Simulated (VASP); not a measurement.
**H2: single point with PBEsol**

The system is H2, in a box.

```
H
1.0
     9.00000    0.00000    0.00000
     0.00000    9.50000    0.00000
     0.00000    0.00000   10.00000
H
2
Direct
  0.50000 0.50000 0.46209
  0.50000 0.50000 0.53791
```

```json
{"Program": "VASP 6.6.1", "Task": "single point", "Functional": "PBEsol", "Potentials or basis": "VASP PAW PBE potentials, release 64 (H)", "Cutoff": "400 eV", "k mesh": "1 × 1 × 1", "Occupations": "methfessel-paxton, width 0.02 eV", "Spin": "no spin polarisation", "Dipole correction": "no", "Further INCAR settings": "ALGO = Normal; EDIFF = 1e-06; NBANDS = 8; NELMDL = -8"}
```

- Largest force: 0.030 eV/Å
- Gap between the frontier levels: 9.93 eV

Forces on the atoms (eV/Å):
```
H    0.000  0.000 -0.030
H    0.000  0.000  0.030
```

Levels at points of the mesh, in eV from the valence-band top:
```
           k point  band 1  band 2  band 3  band 4
(0.00, 0.00, 0.00)    0.00    9.93   10.53   11.18
```

Run time: 44 s on 1 thread of Intel(R) Xeon(R) 6975P-C (Granite Rapids), with other jobs on the host, peak memory 0.5 GiB.

Caveat: the PAW data sets were made with another functional, which shifts forces and pressure a little.
